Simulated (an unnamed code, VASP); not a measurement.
## Two plane-wave programs on InH

```
In H
1.0
     0.00000    2.51420    2.51420
     2.51420    0.00000    2.51420
     2.51420    2.51420    0.00000
In H
1 1
Direct
  0.00000 0.00000 0.00000
  0.50000 0.50000 0.50000
```

Alike in both runs: functional PBE; k mesh 20 × 20 × 20; occupations gaussian, width 0.1 eV; no spin polarisation.

The unnamed code relaxed the structure, and its values are those at the end. VASP's run is a single point on that final structure, the one shown.

|  | VASP | unnamed code |
| --- | --- | --- |
| version | VASP 6.6.1 | unnamed code |
| potentials or method | VASP PAW PBE potentials, release 64 (In_d, H) | scalar-relativistic, plane waves, PAW |
| plane-wave cutoff (eV) | 520 | 420 |
| valence electrons in the cell | 14 | 14 |

|  | VASP | unnamed code | unnamed code less VASP |
| --- | --- | --- | --- |
| gap on the k mesh at the Fermi level (eV) | none | none | - |
| pressure (GPa) | -0.1 | 0.0 | +0.06 |

A gap of «none» marks a metal or a gap that the smearing closes.

Run times:

- unnamed code: 21 s of wall time on 1 thread of an Arm Neoverse V1, started by `dft run input.yaml --threads 1 --pin off --max-ram 2560MiB --backend cpu --events-out ev --progress --plain --runs-dir out`.

Each time is that of a single run on a host shared with other jobs, which can slow it. The unnamed code's time covers its whole relaxation, of 4 steps. The unnamed code was a development build. These times show the scale of the cost.
